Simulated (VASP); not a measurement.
# Cr (Cmcm) in VASP: notebook

The runs below take Cr through single point, with PBEsol.

All numbers are computed with VASP 6.6.1; they aren't measurements. Logs are shortened: lines on timing, memory, paths and dates and some standing lists are left out, and cuts for length are marked.

## Step 1: The cell of the first run

The structure is orthorhombic, space group Cmcm (No. 63). The conventional cell has a = 2.294 Å, b = 4.934 Å, c = 4.064 Å, α = 90.00°, β = 90.00°, γ = 90.00°. Within 3.0 Å of Cr (site symmetry m2m) lie 12 Cr at 2.29 to 2.72 Å.

## Step 2: Single point, PBEsol, collinear spin, antiferromagnetic start

File INCAR:

```
SYSTEM = Cr
  PREC = Accurate
  ENCUT = 520
  EDIFF = 1E-6
  ISMEAR = -1
  SIGMA = 0.05
  LREAL = .False.
  LASPH = .True.
  NELM = 150
  ALGO = Fast
  ISIF = 2
  LWAVE = .False.
  LCHARG = .True.
  ISPIN = 2
  MAGMOM = 3 -3
  LORBIT = 11
  LMAXMIX = 4
  GGA = PS
  LELF = .True.
  LVHAR = .True.
  NBANDS = 23
```

File KPOINTS:

```
Automatic mesh
0
Gamma
  13 13 7
  0 0 0
```

File POSCAR:

```
Cr
1.0
    1.1470505050     -2.4670251200      0.0000000000
    1.1470505050      2.4670251200      0.0000000000
    0.0000000000      0.0000000000      4.0643107400
Cr
2
Direct
    0.8705325800      0.1294674200      0.7500000000
    0.1294674200      0.8705325800      0.2500000000
```

Potentials or basis: VASP PAW PBE potentials, release 64 (Cr_pv).

Command:

```
$ cat potpaw_PBE.64/Cr_pv/POTCAR > POTCAR
$ mpirun -np 1 vasp_std > vasp.out
```

OUTCAR:

```text
SYSTEM = Cr
   PREC = Accurate
   ENCUT = 520
   EDIFF = 1E-6
   ISMEAR = -1
   LREAL = .False.
   LASPH = .True.
   NELM = 150
   ISIF = 2
   ISPIN = 2
   LORBIT = 11
   GGA = PS

 ion  position               nearest neighbor table
   1  0.871  0.129  0.750-   2 2.40   2 2.40   2 2.62   2 2.62   2 2.62   2 2.62
   2  0.129  0.871  0.250-   1 2.40   1 2.40   1 2.62   1 2.62   1 2.62   1 2.62

  LATTYP: Found a base centered orthorhombic cell.
 ALAT       =     2.2941010100
 B/A-ratio  =     2.1507554456
 C/A-ratio  =     1.7716354782

  Lattice vectors:

 A1 = (   1.1470505050,  -2.4670251200,   0.0000000000)
 A2 = (   1.1470505050,   2.4670251200,   0.0000000000)
 A3 = (   0.0000000000,   0.0000000000,   4.0643107400)

Analysis of symmetry for initial positions (statically):
=====================================================================
 Subroutine PRICEL returns:
 Original cell was already a primitive cell.

 Routine SETGRP: Setting up the symmetry group for a
 base centered orthorhombic supercell.

 Subroutine GETGRP returns: Found  8 space group operations
 (whereof  4 operations were pure point group operations)
 out of a pool of  8 trial point group operations.

The static configuration has the point symmetry C_2h.
 The point group associated with its full space group is D_2h.

Analysis of symmetry for dynamics (positions and initial velocities):
=====================================================================
 Subroutine PRICEL returns:
 Original cell was already a primitive cell.

 Routine SETGRP: Setting up the symmetry group for a
 base centered orthorhombic supercell.

 Subroutine GETGRP returns: Found  8 space group operations
 (whereof  4 operations were pure point group operations)
 out of a pool of  8 trial point group operations.

The dynamic configuration has the point symmetry C_2h.
 The point group associated with its full space group is D_2h.

Analysis of structural, dynamic, and magnetic symmetry:
=====================================================================
 Subroutine PRICEL returns:
 Original cell was already a primitive cell.

 Routine SETGRP: Setting up the symmetry group for a
 base centered orthorhombic supercell.

 Subroutine GETGRP returns: Found  8 space group operations
 (whereof  4 operations were pure point group operations)
 out of a pool of  8 trial point group operations.

The overall configuration has the point symmetry C_2h.
 The point group associated with its full space group is D_2h.

 Subroutine INISYM returns: Found  8 space group operations
 (whereof  4 operations are pure point group operations),
[... 119 lines left out ...]
  Thomas-Fermi vector in A             =   2.747669
   LORBIT       =     11    0 simple, 1 ext, 2 COOP (PROOUT), +10 PAW based schemes
   GGA     = PS    functional components
   LHFCALC =     F    Hartree Fock is set to
   AEXX    =    0.0000 exact exchange contribution
   IVDW    =     0    specifies the selected vdW correction
   LEPSILON=     F    determine dielectric tensor
   LRPA    =     F    only Hartree local field effects (RPA)
 spin polarized calculation
 RMM-DIIS sequential band-by-band and
  energy-cutoff  :      520.00
  volume of cell :       23.00
 maximum number of plane-waves:       646
   NGX = 11   NGY = 11   NGZ = 15

 number of electron      23.9999987 magnetization       0.0000000

 number of electron      23.9999987 magnetization      -0.0000000

 Free energy of the ion-electron system (eV)
  ---------------------------------------------------
  ext. energy  EPLUGINS =         0.00000000
  ---------------------------------------------------
  free energy    TOTEN  =       -19.81884249 eV

  energy without entropy =      -19.79503737  energy(sigma->0) =      -19.80693993

 E-fermi :  10.8471     XC(G=0): -13.8301

 val. band max:       10.8470471433   @ k =   0.3077   0.1538   0.1429
 cond. band min:      10.8501559348   @ k =  -0.4615   0.4615   0.4286
 fundamental gap:      0.0031087915
 Fermi energy:        10.8470766694

 spin component 1

 k-point     1 :       0.0000    0.0000    0.0000
  band No.  band energies     occupation
      1     -32.4897      1.00000
      2     -31.9299      1.00000
      3     -31.6782      1.00000
      4     -31.5184      1.00000
      5     -31.4244      1.00000
      6     -31.4130      1.00000
[... 613 lines left out ...]
     22      22.6649      0.00000
     23      23.5484      0.00000

 [... further k-points ...]

 spin component 2

 k-point     1 :       0.0000    0.0000    0.0000
  band No.  band energies     occupation
      1     -32.4897      1.00000
      2     -31.9299      1.00000
      3     -31.6782      1.00000
      4     -31.5184      1.00000
      5     -31.4244      1.00000
      6     -31.4130      1.00000
[... 613 lines left out ...]
     22      22.6649      0.00000
     23      23.5484      0.00000

 [... further k-points ...]

------------------------ aborting loop because EDIFF is reached ----------------------------------------

  FORCE on cell =-STRESS in cart. coord.  units (eV):
  Direction    XX          YY          ZZ          XY          YZ          ZX
  --------------------------------------------------------------------------------------
  -------------------------------------------------------------------------------------
  Total       -0.4157300     -0.7110854      0.2016105      0.0000000      0.0000000      0.0000000
  in kB      -28.9566930    -49.5289743     14.0427059      0.0000000      0.0000000      0.0000000
  external PRESSURE =     -21.4809871 kB  Pullay stress =       0.0000000 kB

 VOLUME and BASIS-vectors are now :
 -----------------------------------------------------------------------------
  energy-cutoff  :      520.00
  volume of cell :       23.00
      direct lattice vectors                 reciprocal lattice vectors
     1.147050505 -2.467025120  0.000000000     0.435900597 -0.202673250  0.000000000
     1.147050505  2.467025120  0.000000000     0.435900597  0.202673250  0.000000000
     0.000000000  0.000000000  4.064310740     0.000000000  0.000000000  0.246044179

 POSITION                                       TOTAL-FORCE (eV/Angst)
 -----------------------------------------------------------------------------------
      1.14705     -1.82823      3.04823         0.000000      0.179447      0.000000
      1.14705      1.82823      1.01608         0.000000     -0.179447     -0.000000
 -----------------------------------------------------------------------------------
    total drift:                               -0.000000     -0.000000      0.000000

  FREE ENERGIE OF THE ION-ELECTRON SYSTEM (eV)
  ---------------------------------------------------
  free  energy   TOTEN  =       -19.8188424903 eV

  energy  without entropy=      -19.7950373719  energy(sigma->0) =      -19.80693993

 total charge

# of ion       s       p       d       tot
------------------------------------------
    1        0.434   6.394   4.280  11.109
    2        0.434   6.394   4.280  11.109
--------------------------------------------------
tot          0.869  12.789   8.559  22.217

 magnetization (x)

# of ion       s       p       d       tot
------------------------------------------
    1        0.000   0.000   0.000   0.000
    2       -0.000  -0.000  -0.000  -0.000
--------------------------------------------------
tot          0.000   0.000   0.000   0.000
```

stdout:

```text
POSCAR found type information on POSCAR Cr
 POSCAR found :  1 types and       2 ions
 scaLAPACK will be used
 -----------------------------------------------------------------------------
|                                                                             |
|                                                                             |
|     You enforced a specific xc type in the INCAR file but a different       |
|     I HOPE YOU KNOW WHAT YOU ARE DOING!                                     |
|                                                                             |
 -----------------------------------------------------------------------------

 LDA part: xc-table for (Slater+PW92), standard interpolation
 POSCAR, INCAR and KPOINTS ok, starting setup
 FFT: planning ... GRIDC
 FFT: planning ... GRID_SOFT
 FFT: planning ... GRID
 WAVECAR not read
 entering main loop
```

It took 3.6 min on 1 thread of Intel Xeon Platinum 8259CL at 2.50GHz (Skylake/Cascade Lake), shared host; peak memory 0.25 GiB.

What came out:

```
Free energy                                           : -19.8188 eV
Pressure                                              : -2.1 GPa
Largest force                                         : 0.179 eV/Å
Band gap on the k mesh                                : zero (filled and empty bands overlap)
Net moment                                            : 0.00 μB per cell
Valence electrons inside the program's atomic spheres : Cr 11.11
```

Forces on the atoms (eV/Å):
```
Cr   0.000  0.179  0.000
Cr   0.000 -0.179  0.000
```

Stress tensor (GPa, compression positive):
```
-2.90  0.00  0.00
 0.00 -4.95  0.00
 0.00  0.00  1.40
```

Levels at points of the mesh, in eV from the Fermi level:
Spin up:
```
           k point  band 8  band 9  band 10  band 11  band 12  band 13  band 14  band 15  band 16  band 17
(0.00, 0.00, 0.00)   -4.34   -2.16    -1.92    -0.86     0.17     1.01     1.02     1.05     1.70     1.85
```
Spin down:
| k point | band 8 | band 9 | band 10 | band 11 | band 12 | band 13 | band 14 | band 15 | band 16 | band 17 |
| --- | --- | --- | --- | --- | --- | --- | --- | --- | --- | --- |
| (0.00, 0.00, 0.00) | -4.34 | -2.16 | -1.92 | -0.86 | 0.17 | 1.01 | 1.02 | 1.05 | 1.70 | 1.85 |

Caveat: the stress differs along the axes, from -5 to 1 GPa; an empty level that is flat over the whole mesh can mark a ghost state of the potentials, or a narrow d or f band; the moments typed at the start vanished in this run; the PAW data sets were made with another functional, which shifts forces and pressure a little.

## Step 3: Single point, PBEsol, collinear spin, ferrimagnetic start

File INCAR:

```
SYSTEM = Cr
ALGO = Normal
EDIFF = 1E-6
ENCUT = 520
GGA = PS
ISIF = 2
ISMEAR = -1
ISPIN = 2
LASPH = .True.
LCHARG = .True.
LELF = .True.
LMAXMIX = 4
LORBIT = 11
LREAL = .False.
LVHAR = .True.
LWAVE = .False.
MAGMOM = 3 -1.5
NBANDS = 23
NELM = 150
PREC = Accurate
SIGMA = 0.05
```

File KPOINTS:

```
k-points
0
Gamma
  13 13 7
  0 0 0
```

POSCAR is that of step 2.

Potentials or basis: VASP PAW PBE potentials, release 64 (Cr_pv).

Command:

```
$ cat potpaw_PBE.64/Cr_pv/POTCAR > POTCAR
$ mpirun -np 1 vasp_std > vasp.out
```

OUTCAR:

```text
SYSTEM = Cr
   EDIFF = 1E-6
   ENCUT = 520
   GGA = PS
   ISIF = 2
   ISMEAR = -1
   ISPIN = 2
   LASPH = .True.
   LORBIT = 11
   LREAL = .False.
   NELM = 150
   PREC = Accurate

 ion  position               nearest neighbor table
   1  0.871  0.129  0.750-   2 2.40   2 2.40   2 2.62   2 2.62   2 2.62   2 2.62
   2  0.129  0.871  0.250-   1 2.40   1 2.40   1 2.62   1 2.62   1 2.62   1 2.62

  LATTYP: Found a base centered orthorhombic cell.
 ALAT       =     2.2941010100
 B/A-ratio  =     2.1507554456
 C/A-ratio  =     1.7716354782

  Lattice vectors:

 A1 = (   1.1470505050,  -2.4670251200,   0.0000000000)
 A2 = (   1.1470505050,   2.4670251200,   0.0000000000)
[... 1467 lines left out ...]
 VOLUME and BASIS-vectors are now :
 -----------------------------------------------------------------------------
  energy-cutoff  :      520.00
  volume of cell :       23.00
      direct lattice vectors                 reciprocal lattice vectors
     1.147050505 -2.467025120  0.000000000     0.435900597 -0.202673250  0.000000000
     1.147050505  2.467025120  0.000000000     0.435900597  0.202673250  0.000000000
     0.000000000  0.000000000  4.064310740     0.000000000  0.000000000  0.246044179

 POSITION                                       TOTAL-FORCE (eV/Angst)
 -----------------------------------------------------------------------------------
      1.14705     -1.82823      3.04823         0.000000      0.179249      0.000000
      1.14705      1.82823      1.01608         0.000000     -0.179249      0.000000
 -----------------------------------------------------------------------------------
    total drift:                               -0.000000     -0.000006      0.000000

  FREE ENERGIE OF THE ION-ELECTRON SYSTEM (eV)
  ---------------------------------------------------
  free  energy   TOTEN  =       -19.8188426818 eV

  energy  without entropy=      -19.7950375806  energy(sigma->0) =      -19.80694013

 total charge

# of ion       s       p       d       tot
------------------------------------------
    1        0.434   6.394   4.280  11.109
    2        0.434   6.394   4.280  11.109
--------------------------------------------------
tot          0.869  12.789   8.559  22.217

 magnetization (x)

# of ion       s       p       d       tot
------------------------------------------
    1        0.000   0.000   0.000   0.000
    2       -0.000  -0.000  -0.000  -0.000
--------------------------------------------------
tot         -0.000   0.000   0.000   0.000
```

OSZICAR:

```text
N       E                     dE             d eps       ncg     rms          rms(c)
DAV:   1     0.240848771989E+03    0.24085E+03   -0.13428E+04 18176   0.128E+03
DAV:   2    -0.138551352951E+02   -0.25470E+03   -0.24527E+03 18480   0.382E+02
DAV:   3    -0.218693765947E+02   -0.80142E+01   -0.79570E+01 22953   0.803E+01
DAV:   4    -0.219365881603E+02   -0.67212E-01   -0.67160E-01 18794   0.751E+00
DAV:   5    -0.219374170169E+02   -0.82886E-03   -0.82885E-03 19236   0.783E-01    0.222E+01
DAV:   6    -0.196286450616E+02    0.23088E+01   -0.10096E+01 19208   0.354E+01    0.621E+00
DAV:   7    -0.199737255345E+02   -0.34508E+00   -0.21758E+00 20084   0.108E+01    0.623E+00
DAV:   8    -0.198879658915E+02    0.85760E-01   -0.32888E+00 21088   0.133E+01    0.447E+00
DAV:   9    -0.198124538682E+02    0.75512E-01   -0.58029E-01 20984   0.574E+00    0.130E+00
DAV:  10    -0.198175506675E+02   -0.50968E-02   -0.17138E-01 22463   0.301E+00    0.380E-01
DAV:  11    -0.198186450702E+02   -0.10944E-02   -0.10227E-02 19257   0.775E-01    0.111E-01
DAV:  12    -0.198187813633E+02   -0.13629E-03   -0.69443E-04 20930   0.169E-01    0.674E-02
DAV:  13    -0.198188374607E+02   -0.56097E-04   -0.46473E-04 25202   0.150E-01    0.249E-02
DAV:  14    -0.198188419110E+02   -0.44503E-05   -0.78628E-05 22107   0.688E-02    0.906E-03
DAV:  15    -0.198188425393E+02   -0.62825E-06   -0.10017E-05 19159   0.210E-02    0.471E-03
DAV:  16    -0.198188426818E+02   -0.14254E-06   -0.33028E-06 10339   0.133E-02
   1 F= -.19818843E+02 E0= -.19806940E+02  d E =-.238051E-01  mag=     0.0001
```

stdout:

```text
POSCAR found type information on POSCAR Cr
 POSCAR found :  1 types and       2 ions
 scaLAPACK will be used
 -----------------------------------------------------------------------------
|                                                                             |
|                                                                             |
|     You enforced a specific xc type in the INCAR file but a different       |
|     I HOPE YOU KNOW WHAT YOU ARE DOING!                                     |
|                                                                             |
 -----------------------------------------------------------------------------

 LDA part: xc-table for (Slater+PW92), standard interpolation
 POSCAR, INCAR and KPOINTS ok, starting setup
 FFT: planning ... GRIDC
 FFT: planning ... GRID_SOFT
 FFT: planning ... GRID
 WAVECAR not read
 entering main loop
```

Run time: 3.8 min. Hardware: 1 thread of Intel Xeon Platinum 8259CL at 2.50GHz (Skylake/Cascade Lake), shared host; peak memory 0.25 GiB.

What came out:

| Item | Value |
| --- | --- |
| Free energy | -19.8188 eV |
| Pressure | -2.2 GPa |
| Largest force | 0.179 eV/Å |
| Band gap on the k mesh | zero (filled and empty bands overlap) |
| Net moment | 0.00 μB per cell |
| Valence electrons inside the program's atomic spheres | Cr 11.11 |

Forces on the atoms (eV/Å):
```
Cr   0.000  0.179  0.000
Cr   0.000 -0.179  0.000
```

Stress tensor (GPa, compression positive):
```
-2.91  0.00  0.00
 0.00 -4.97  0.00
 0.00  0.00  1.39
```

Levels at points of the mesh, in eV from the Fermi level:
Spin up:
```
           k point  band 8  band 9  band 10  band 11  band 12  band 13  band 14  band 15  band 16  band 17
(0.00, 0.00, 0.00)   -4.34   -2.16    -1.92    -0.86     0.17     1.01     1.02     1.05     1.70     1.85
```
Spin down:
| k point | band 8 | band 9 | band 10 | band 11 | band 12 | band 13 | band 14 | band 15 | band 16 | band 17 |
| --- | --- | --- | --- | --- | --- | --- | --- | --- | --- | --- |
| (0.00, 0.00, 0.00) | -4.34 | -2.16 | -1.92 | -0.86 | 0.17 | 1.01 | 1.02 | 1.05 | 1.70 | 1.85 |

Caveat: the stress differs along the axes, from -5 to 1 GPa; an empty level that is flat over the whole mesh can mark a ghost state of the potentials, or a narrow d or f band; the moments typed at the start vanished in this run; the PAW data sets were made with another functional, which shifts forces and pressure a little.

## Step 4: Single point, PBEsol, collinear spin, ferromagnetic start

File INCAR:

```
PREC = Accurate
ENCUT = 700
EDIFF = 1E-6
ISMEAR = -1
SIGMA = 0.05
LREAL = False
LASPH = True
NELM = 200
ALGO = Normal
ISIF = 2
LWAVE = False
LCHARG = False
ISPIN = 2
MAGMOM = 1.5 1.5
LORBIT = 11
NUPDOWN = 3.0
LMAXMIX = 4
GGA = PS
NBANDS = 25
GGA_COMPAT = False
```

File KPOINTS:

```
regular mesh
0
Gamma
  11 11 6
```

POSCAR is that of step 3.

Potentials or basis: VASP PAW PBE potentials, release 64 (Cr_sv).

Command:

```
$ cat potpaw_PBE.64/Cr_sv/POTCAR > POTCAR
$ mpirun -np 1 vasp_std > vasp.out
```

Wall time 3.4 min (1 thread of Intel Xeon Platinum 8259CL at 2.50GHz (Skylake/Cascade Lake), shared host); peak memory 0.29 GiB.

The run converged. Its results:

* Free energy: -19.1261 eV
* Pressure: 11.5 GPa
* Largest force: 0.419 eV/Å
* Net moment: 3.00 μB per cell
* Site moments: Cr +1.26 μB
* Valence electrons inside the program's atomic spheres: Cr 11.86

Forces on the atoms (eV/Å):
```
Cr   0.000  0.419  0.000
Cr   0.000 -0.419  0.000
```

Stress tensor (GPa, compression positive):
```
27.88  0.00  0.00
 0.00 -7.64  0.00
 0.00  0.00 14.39
```

Caveat: the stress differs along the axes, from -8 to 28 GPa; the PAW data sets were made with another functional, which shifts forces and pressure a little; the total moment is fixed, so each spin has its own Fermi level and the state may be an excited one.
